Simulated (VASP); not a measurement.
# SiC (P2_1) in VASP: notebook

SiC is run at these levels: LDA; tasks: single point.

All numbers are computed with VASP 6.6.1; they aren't measurements. Logs are shortened: lines on timing, memory, paths and dates and some standing lists are left out, and cuts for length are marked.

### 1 The cell of the first run

It takes space group P2_1 (No. 4, monoclinic). Conventional cell: a = 3.056 Å, b = 5.016 Å, c = 5.293 Å, α = 90.00°, β = 90.00°, γ = 90.00°. Within 2.5 Å of Si (site symmetry 1) lie 4 C at 1.86 to 1.89 Å. Within 2.5 Å of Si (site symmetry 1) lie 4 C at 1.87 to 1.89 Å. Within 2.5 Å of C (site symmetry 1) lie 4 Si at 1.87 to 1.89 Å. C (site symmetry 1) has 4 Si at 1.86 to 1.89 Å within 2.5 Å.

### 2 Single point, LDA

Contents of INCAR:

```
PREC = Accurate
ENCUT = 600
EDIFF = 1E-6
ISMEAR = -5
SIGMA = 0.05
LREAL = False
LASPH = True
NELM = 120
ALGO = Normal
ISIF = 2
LWAVE = False
LCHARG = True
LELF = True
LVHAR = True
NBANDS = 26
GGA_COMPAT = False
```

Contents of KPOINTS:

```
regular mesh
0
Gamma
  10 6 6
```

Contents of POSCAR:

```
SiC
1.0
   -3.0561890844      0.0000000000      0.0000000000
    0.0000000000      0.0000000000     -5.0161734138
    0.0000000000     -5.2934747717      0.0000000000
Si C
4 4
Direct
    0.5369741521      0.9953958738      0.1666666667
    0.0031114681      0.9953958738      0.6666666667
   -0.0031114681      0.4953958738      0.3333333333
    0.4630258479      0.4953958738      0.8333333333
    0.4969337239      0.6196041262      0.1666666667
   -0.0336381470      0.6196041262      0.6666666667
    0.0336381470      0.1196041262      0.3333333333
    0.5030662761      0.1196041262      0.8333333333
```

Potentials or basis: VASP PAW LDA potentials, release 64 (Si, C).

Run with:

```console
> cat potpaw_LDA.64/Si/POTCAR potpaw_LDA.64/C/POTCAR > POTCAR
> mpirun -np 1 vasp_std > vasp.out
```

OUTCAR:

```text
PREC = Accurate
   ENCUT = 600
   EDIFF = 1E-6
   ISMEAR = -5
   LREAL = False
   LASPH = True
   NELM = 120
   ISIF = 2

 ion  position               nearest neighbor table
   1  0.537  0.995  0.167-   7 1.86   8 1.87   7 1.88   5 1.89   2 3.01   2 3.01   3 3.01   3 3.01
                             4 3.07   4 3.07   2 3.11   2 3.11   3 3.13   3 3.13
   2  0.003  0.995  0.667-   8 1.87   8 1.87   7 1.87   6 1.89   1 3.01   1 3.01   4 3.01   4 3.01
                             3 3.07   3 3.07   1 3.11   1 3.11   4 3.13   4 3.13
   3  0.997  0.495  0.333-   5 1.87   5 1.87   6 1.87   7 1.89   4 3.01   4 3.01   1 3.01   1 3.01
                             2 3.07   2 3.07   4 3.11   4 3.11   1 3.13   1 3.13
   4  0.463  0.495  0.833-   6 1.86   5 1.87   6 1.88   8 1.89   3 3.01   3 3.01   2 3.01   2 3.01
                             1 3.07   1 3.07   3 3.11   3 3.11   2 3.13   2 3.13
   5  0.497  0.620  0.167-   3 1.87   3 1.87   4 1.87   1 1.89
   6  0.966  0.620  0.667-   4 1.86   3 1.87   4 1.88   2 1.89
   7  0.034  0.120  0.333-   1 1.86   2 1.87   1 1.88   3 1.89
   8  0.503  0.120  0.833-   2 1.87   2 1.87   1 1.87   4 1.89

  LATTYP: Found a simple orthorhombic cell.
 ALAT       =     3.0561890844
 B/A-ratio  =     1.6413164485
 C/A-ratio  =     1.7320508076

  Lattice vectors:

 A1 = (  -3.0561890844,   0.0000000000,   0.0000000000)
 A2 = (   0.0000000000,   0.0000000000,  -5.0161734138)
 A3 = (   0.0000000000,  -5.2934747717,   0.0000000000)

Analysis of symmetry for initial positions (statically):
=====================================================================
 Subroutine PRICEL returns:
 Original cell was already a primitive cell.

 Routine SETGRP: Setting up the symmetry group for a
 simple orthorhombic supercell.

 Subroutine GETGRP returns: Found  2 space group operations
 (whereof  1 operations were pure point group operations)
 out of a pool of  8 trial point group operations.

The static configuration has the point symmetry C_1 .
 The point group associated with its full space group is C_2 .

Analysis of symmetry for dynamics (positions and initial velocities):
=====================================================================
 Subroutine PRICEL returns:
 Original cell was already a primitive cell.

 Routine SETGRP: Setting up the symmetry group for a
 simple orthorhombic supercell.

 Subroutine GETGRP returns: Found  2 space group operations
 (whereof  1 operations were pure point group operations)
 out of a pool of  8 trial point group operations.

The dynamic configuration has the point symmetry C_1 .
 The point group associated with its full space group is C_2 .
[... 121 lines left out ...]
   POTIM  = 0.5000    time-step for ionic-motion
   TEBEG  =    0.0;   TEEND  =   0.0 temperature during run
   PSTRESS=    0.0 pullay stress
   NELECT =      32.0000    total number of electrons
   NUPDOWN=      -1.0000    fix difference up-down
   EMIN   =  10.00;   EMAX   =-10.00  energy-range for DOS
   EFERMI =   0.00;   METHOD = LEGACY
   ISMEAR =    -5;   SIGMA  =   0.05  broadening in eV -4-tet -1-fermi 0-gaus
   EFERMI_NEDOS =   21; number of points for ismear=-14 and -15
   IALGO  =     38    algorithm
   IMIX   =      4    mixing-type and parameters
     AMIX     =   0.40;   BMIX     =  1.00
     AMIX_MAG =   1.60;   BMIX_MAG =  1.00
  volume/ion in A,a.u.               =      10.14        68.45
  Fermi-wavevector in a.u.,A,eV,Ry     =   1.200495  2.268606 19.608550  1.441188
  Thomas-Fermi vector in A             =   2.336329
   LORBIT       =      0    0 simple, 1 ext, 2 COOP (PROOUT), +10 PAW based schemes
   GGA     = CA    functional components
   LHFCALC =     F    Hartree Fock is set to
   AEXX    =    0.0000 exact exchange contribution
   IVDW    =     0    specifies the selected vdW correction
   LEPSILON=     F    determine dielectric tensor
   LRPA    =     F    only Hartree local field effects (RPA)
 non-spin polarized calculation
 Fermi weights with tetrahedron method with Bloechl corrections
  energy-cutoff  :      600.00
  volume of cell :       81.15
 maximum number of plane-waves:      2744
   NGX = 13   NGY = 21   NGZ = 21

 number of electron      32.0000001 magnetization

 Free energy of the ion-electron system (eV)
  ---------------------------------------------------
  ext. energy  EPLUGINS =         0.00000000
  ---------------------------------------------------
  free energy    TOTEN  =       -66.44036654 eV

  energy without entropy =      -66.44036654  energy(sigma->0) =      -66.44036654

 E-fermi :   8.5681     XC(G=0): -11.6365

 val. band max:        8.5541158216   @ k =   0.0000   0.0000   0.0000
 cond. band min:      10.5749702120   @ k =   0.3000   0.0000   0.0000
 fundamental gap:      2.0208543904
 Fermi energy:         8.5680646310

 k-point     1 :       0.0000    0.0000    0.0000
  band No.  band energies     occupation
      1      -7.1959      2.00000
      2      -3.7703      2.00000
      3      -3.5078      2.00000
      4      -2.2839      2.00000
      5      -0.3859      2.00000
      6       0.6447      2.00000
[... 685 lines left out ...]
     25      17.6115      0.00000
     26      17.6282      0.00000

 [... further k-points ...]

------------------------ aborting loop because EDIFF is reached ----------------------------------------

  FORCE on cell =-STRESS in cart. coord.  units (eV):
  Direction    XX          YY          ZZ          XY          YZ          ZX
  --------------------------------------------------------------------------------------
  -------------------------------------------------------------------------------------
  Total       -0.1321997      0.1726307      0.0298477     -0.2076069      0.0000000      0.0000000
  in kB       -2.6100416      3.4082785      0.5892893     -4.0988199      0.0000000      0.0000000
  external PRESSURE =       0.4625087 kB  Pullay stress =       0.0000000 kB

 VOLUME and BASIS-vectors are now :
 -----------------------------------------------------------------------------
  energy-cutoff  :      600.00
  volume of cell :       81.15
      direct lattice vectors                 reciprocal lattice vectors
    -3.056189084  0.000000000  0.000000000    -0.327204886  0.000000000  0.000000000
     0.000000000  0.000000000 -5.016173414     0.000000000  0.000000000 -0.199355149
     0.000000000 -5.293474772  0.000000000     0.000000000 -0.188911829  0.000000000

 POSITION                                       TOTAL-FORCE (eV/Angst)
 -----------------------------------------------------------------------------------
     -1.64109     -0.88225     -4.99308         0.777367      0.038719      0.012781
     -0.00951     -3.52898     -4.99308         0.063287      0.026633      0.019156
     -3.04668     -1.76449     -2.48499        -0.063287     -0.026633      0.019156
     -1.41509     -4.41123     -2.48499        -0.777367     -0.038719      0.012781
     -1.51872     -0.88225     -3.10804        -0.028223      0.019425     -0.014248
     -2.95338     -3.52898     -3.10804        -0.304087      0.031826     -0.017689
     -0.10280     -1.76449     -0.59996         0.304087     -0.031826     -0.017689
     -1.53747     -4.41123     -0.59996         0.028223     -0.019425     -0.014248
 -----------------------------------------------------------------------------------
    total drift:                                0.000000     -0.000001     -0.000656

  FREE ENERGIE OF THE ION-ELECTRON SYSTEM (eV)
  ---------------------------------------------------
  free  energy   TOTEN  =       -66.4403665445 eV

  energy  without entropy=      -66.4403665445  energy(sigma->0) =      -66.44036654
```

OSZICAR:

```text
N       E                     dE             d eps       ncg     rms          rms(c)
DAV:   1     0.786634243714E+02    0.78663E+02   -0.15819E+04  6656   0.125E+03
DAV:   2    -0.670981334689E+02   -0.14576E+03   -0.13560E+03  8752   0.208E+02
DAV:   3    -0.747076293807E+02   -0.76095E+01   -0.75558E+01  9068   0.437E+01
DAV:   4    -0.748059687027E+02   -0.98339E-01   -0.98211E-01  8480   0.595E+00
DAV:   5    -0.748077272679E+02   -0.17586E-02   -0.17575E-02  8858   0.752E-01    0.185E+01
DAV:   6    -0.667871781035E+02    0.80205E+01   -0.21439E+01  8360   0.203E+01    0.855E+00
DAV:   7    -0.665268978433E+02    0.26028E+00   -0.21883E+00  9022   0.675E+00    0.344E+00
DAV:   8    -0.664507609426E+02    0.76137E-01   -0.12767E-01  8054   0.170E+00    0.104E+00
DAV:   9    -0.664402676621E+02    0.10493E-01   -0.17270E-02  8110   0.681E-01    0.164E-01
DAV:  10    -0.664403644882E+02   -0.96826E-04   -0.10778E-03  8214   0.169E-01    0.830E-02
DAV:  11    -0.664403696347E+02   -0.51466E-05   -0.36196E-05  8652   0.368E-02    0.272E-02
DAV:  12    -0.664403670634E+02    0.25713E-05   -0.54797E-06  7940   0.112E-02    0.852E-03
DAV:  13    -0.664403665445E+02    0.51885E-06   -0.21016E-06  5248   0.633E-03
   1 F= -.66440367E+02 E0= -.66440367E+02  d E =0.000000E+00
```

stdout:

```text
POSCAR found type information on POSCAR SiC
 POSCAR found :  2 types and       8 ions
 scaLAPACK will be used
 LDA part: xc-table for (Slater(with rela. corr.)+CA(PZ))
 , standard interpolation
 POSCAR, INCAR and KPOINTS ok, starting setup
 FFT: planning ... GRIDC
 FFT: planning ... GRID_SOFT
 FFT: planning ... GRID
 WAVECAR not read
 entering main loop
```

It took 4.3 min on 1 thread of Oxide Virtual Turin-like, shared host; peak memory 0.31 GiB.

What came out:

```
Free energy            : -66.4404 eV
Pressure               : 0.0 GPa
Largest force          : 0.778 eV/Å
Band gap on the k mesh : 2.02 eV
```

Forces in eV/Å, atoms in the order of the input:
```
Si   0.777  0.039  0.013
Si   0.063  0.027  0.019
Si  -0.063 -0.027  0.019
Si  -0.777 -0.039  0.013
C   -0.028  0.019 -0.014
C   -0.304  0.032 -0.018
C    0.304 -0.032 -0.018
C    0.028 -0.019 -0.014
```

A k mesh can miss the band edges.

### 3 Single point, LDA

Contents of INCAR:

```
SYSTEM = SiC
  PREC = Accurate
  ENCUT = 600
  EDIFF = 1E-6
  ISMEAR = -5
  SIGMA = 0.05
  LREAL = .FALSE.
  LASPH = .TRUE.
  NELM = 120
  ALGO = Normal
  ISIF = 2
  LWAVE = .FALSE.
  LCHARG = .FALSE.
  ISYM = 0
  NBANDS = 26
  GGA_COMPAT = .FALSE.
```

Contents of KPOINTS:

```
regular mesh
0
G
  10 6 6
  0 0 0
```

Contents of POSCAR:

```
SiC
1.0
   -3.0561890844      0.0000000000      0.0000000000
    0.0000000000      0.0000000000     -5.0161734138
    0.0000000000     -5.2934747717      0.0000000000
Si C
4 4
Direct
    0.4989167900      0.9953958738      0.1666666667
    0.0123356242      0.9953958738      0.6666666667
   -0.0123356242      0.4953958738      0.3333333333
    0.5010832100      0.4953958738      0.8333333333
    0.4887909715      0.6196041262      0.1666666667
    0.0009057485      0.6196041262      0.6666666667
   -0.0009057485      0.1196041262      0.3333333333
    0.5112090285      0.1196041262      0.8333333333
```

Potentials or basis: VASP PAW LDA potentials, release 64 (Si, C).

Run with:

```console
> cat potpaw_LDA.64/Si/POTCAR potpaw_LDA.64/C/POTCAR > POTCAR
> mpirun -np 1 vasp_std > vasp.out
```

Run time: 5.3 min. Hardware: 1 thread of Oxide Virtual Turin-like, shared host; peak memory 0.4 GiB.

The run converged. Its results:

```
Free energy            : -66.5469 eV
Pressure               : 0.2 GPa
Largest force          : 0.260 eV/Å
Band gap on the k mesh : 2.12 eV
```

Forces on the atoms (eV/Å):
```
Si  -0.023  0.003  0.001
Si   0.260  0.005  0.001
Si  -0.260 -0.005  0.001
Si   0.023 -0.003  0.001
C   -0.101  0.004 -0.001
C    0.008  0.003 -0.001
C   -0.008 -0.003 -0.001
C    0.101 -0.004 -0.001
```

Stress tensor (GPa, compression positive):
```
 0.22 -0.11  0.00
-0.11  0.28  0.00
 0.00  0.00  0.23
```

Levels at points of the mesh, in eV from the valence-band top:
```tsv
k point	band 12	band 13	band 14	band 15	band 16	band 17	band 18	band 19	band 20	band 21
(0.00, 0.00, 0.00)	-1.36	-1.23	-0.15	-0.07	0.00	2.68	4.12	4.89	6.37	6.57
(0.50, 0.00, 0.00)	-4.75	-3.02	-3.01	-2.75	-2.74	2.98	2.98	6.74	6.75	7.72
(0.00, 0.50, 0.00)	-2.37	-0.76	-0.76	-0.74	-0.74	3.22	3.22	5.20	5.20	5.96
(0.50, 0.50, 0.00)	-4.72	-2.14	-2.14	-2.06	-2.06	4.71	4.71	4.85	4.85	6.74
(0.00, 0.00, 0.50)	-2.59	-1.07	-1.06	-0.64	-0.64	3.97	3.99	5.75	5.75	7.37
(0.50, 0.00, 0.50)	-3.41	-3.39	-3.37	-1.24	-1.23	2.66	2.69	4.04	4.20	6.90
(0.00, 0.50, 0.50)	-3.03	-1.77	-1.77	-1.77	-1.77	4.43	4.43	4.43	4.43	7.33
(0.50, 0.50, 0.50)	-2.51	-2.39	-2.39	-2.36	-2.36	3.21	3.21	3.23	3.23	5.18
```

A k mesh can miss the band edges. Expect the measured gap to be larger: semilocal functionals such as LDA lack the derivative discontinuity.
